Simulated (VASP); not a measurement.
A run of VASP 6.6.1 is set up as follows.

File INCAR:

```
SYSTEM = InSb
PREC     = Accurate       ! precision mode
ENCUT    = 500            ! plane-wave cutoff, eV
EDIFF    = 1E-6           ! SCF threshold, eV
ISMEAR   = -1             ! smearing method
SIGMA    = 0.02           ! smearing width, eV
LREAL    = .False.        ! projectors in reciprocal space
LASPH    = .True.         ! aspherical terms in the spheres
NELM     = 120            ! most SCF steps
ALGO     = Normal         ! electronic algorithm
ISIF     = 2              ! what is computed and relaxed
LWAVE    = .False.        ! write WAVECAR
LCHARG   = .True.         ! write CHGCAR
GGA      = PE             ! functional
LELF     = .True.         ! ELF
LVHAR    = .True.       
NBANDS   = 16             ! bands
GGA_COMPAT= .False.
```

KPOINTS

```
regular mesh
0
Gamma
  6 6 6
  0 0 0
```

File POSCAR:

```
InSb
1.0
    0.0000000000      3.3190897200      3.3190897200
    3.3190897200      0.0000000000      3.3190897200
    3.3190897200      3.3190897200      0.0000000000
In Sb
1 1
Direct
    0.0000000000      0.0000000000      0.0000000000
    0.2500000000      0.2500000000      0.2500000000
```

Potentials or basis: VASP PAW PBE potentials, release 64 (In_d, Sb).

The run is started by

```console
$ cat potpaw_PBE.64/In_d/POTCAR potpaw_PBE.64/Sb/POTCAR > POTCAR
$ mpirun -np 1 vasp_std > vasp.out
```

Task: Estimate the band gap on the k mesh.

Result: Zero (filled and empty bands touch).

Task: Estimate the pressure.

Result: 0.0 GPa.

Caveat: semilocal functionals underestimate gaps, and a narrow one can read as zero; spin-orbit coupling is left out, which moves the levels of the heavy elements.

**What was measured.**

“Electronic Structure and Epitaxy of CdTe Shells on InSb Nanowires”, 2021, arxiv:2111.05126 quotes, for a bulk crystal of InSb: band gap 0.24 eV.

A measured gap of InSb is 0.24 eV (quoted in “Electronic Structure and Epitaxy of CdTe Shells on InSb Nanowires”, 2021, arxiv:2111.05126); the calculated 0.00 eV misses it by -0.24 eV. Spin-orbit coupling on In, Sb is left out. The value is that of PBE on a finite k mesh, which can miss the band edges, without temperature or zero-point motion. Semilocal functionals fall short of measured gaps as a rule.

Cost: the PBE single point behind this (2 atoms in its input) took 15 s (wall time) on one MPI rank of Intel Xeon 8481C. The host was shared with other jobs.
